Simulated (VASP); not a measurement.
A run of VASP 6.6.1 is set up as follows.

The input INCAR:

```
  PREC = Accurate
  ENCUT = 520
  EDIFF = 1E-7
  ISMEAR = 0
  SIGMA = 0.1
  LREAL = Auto
  LASPH = T
  NELM = 80
  ALGO = Normal
  ISIF = 2
  LWAVE = F
  LCHARG = F
  GGA = PE
  ISYM = 0
  NBANDS = 105
```

KPOINTS

```
Automatic mesh
0
Gamma
  2 2 2
  0.5 0.5 0.5
```

File POSCAR:

```
Hf2Ti7Si2Sn5
1.0
    7.0416926830     -0.1613205322     -0.2300686256
   -0.1629910294      7.3584692545      0.0833874607
   -0.2158516050      0.0574513003      5.9534441961
Ti Sn Hf Si
7 5 2 2
Direct
    0.4534408803      0.1634791596      0.0690440349
    0.2957655302      0.4646116414      0.8420829304
    0.0769818845      0.2073292036      0.5987050346
    0.7982825693      0.9905002655      0.3280573280
    0.7890786241      0.3494896169      0.8292573245
    0.3064805221      0.4549463208      0.3284823793
    0.2062706133      0.9349584244      0.3141097767
    0.4778338109      0.1490955595      0.5934743517
    0.7534653232      0.3786187950      0.3216428760
    0.0000250566      0.6412532515      0.0827186423
    0.5645404769      0.6891783400      0.5876436636
    0.5128342470      0.7544896115      0.0859692458
    1.0088131528      0.6599232872      0.5834183305
    0.8223165364      0.9615637321      0.8442406650
    0.2149585393      0.9176333711      0.8280038891
    0.0819600477      0.2055406097      1.0706440739
```

Potentials or basis: VASP PAW PBE potentials, release 64 (Ti_sv, Sn_d, Hf_pv, Si).

Launch:

```sh
$ cat potpaw_PBE.64/Ti_sv/POTCAR potpaw_PBE.64/Sn_d/POTCAR potpaw_PBE.64/Hf_pv/POTCAR potpaw_PBE.64/Si/POTCAR > POTCAR
$ mpirun -np 1 vasp_std > vasp.out
```

Task: Estimate the pressure.

Result: -0.1 GPa.

Task: Predict the band gap on the k mesh.

Result: 0.04 eV.

Task: Predict the largest force.

Result: 0.045 eV/Å.

Forces on the atoms (eV/Å):
```
Ti  -0.002 -0.008  0.019
Ti   0.004 -0.003 -0.010
Ti  -0.013  0.003  0.005
Ti  -0.006 -0.007 -0.006
Ti   0.009 -0.009 -0.006
Ti  -0.005  0.007 -0.005
Ti  -0.012 -0.009  0.011
Sn   0.009 -0.009  0.009
Sn   0.004 -0.002  0.001
Sn   0.024 -0.008  0.018
Sn   0.004  0.009 -0.004
Sn  -0.014  0.005 -0.001
Hf   0.013 -0.008 -0.002
Hf   0.004  0.040 -0.020
Si  -0.007 -0.006 -0.007
Si  -0.011  0.005  0.000
```

Caveat: spin-orbit coupling is left out, which moves the levels of the heavy elements.

Run time: the PBE single point behind this (16 atoms in its input) took 12 min on one MPI rank of Intel Xeon 8259CL. The host was shared, so the time is rough.
